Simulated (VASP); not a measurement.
A run of VASP 6.6.1 is set up as follows.

INCAR

```
SYSTEM = CuI
ALGO = Normal
EDIFF = 1E-6
ENCUT = 600
GGA = PE
GGA_COMPAT = .False.
ISIF = 2
ISMEAR = -1
LASPH = .True.
LCHARG = .True.
LELF = .True.
LREAL = .False.
LVHAR = .True.
LWAVE = .False.
NBANDS = 16
NELM = 120
PREC = Accurate
SIGMA = 0.05
```

KPOINTS

```
k-points
0
Gamma
  6 6 6
  0 0 0
```

POSCAR

```
CuI
1.0
    0.0000000000      3.0011850000      3.0315000000
    3.0011850000      0.0000000000      3.0315000000
    3.0011850000      3.0011850000      0.0000000000
Cu I
1 1
Direct
    0.2500000000      0.2500000000      0.2500000000
    0.0000000000      0.0000000000      0.0000000000
```

Potentials or basis: VASP PAW PBE potentials, release 64 (Cu, I).

Command:

```console
$ cat potpaw_PBE.64/Cu/POTCAR potpaw_PBE.64/I/POTCAR > POTCAR
$ mpirun -np 1 vasp_std > vasp.out
```

**Question.** What does it give for the pressure?

**Answer.** 1.2 GPa.

**Question.** What does it give for the band gap on the k mesh?

**Answer.** 1.19 eV.

Stress tensor (GPa, compression positive):
```
1.23 0.00 0.00
0.00 1.23 0.00
0.00 0.00 1.06
```

Caveat: spin-orbit coupling is left out, which moves the levels of the heavy elements. PBE gaps usually lie below the measured ones, often by a third to a half.

Time and hardware: the PBE single point behind this (2 atoms in its input) needed 45 s on one MPI rank of Intel Xeon Platinum 8375C (Ice Lake). The host was shared with other jobs, which can slow a run.
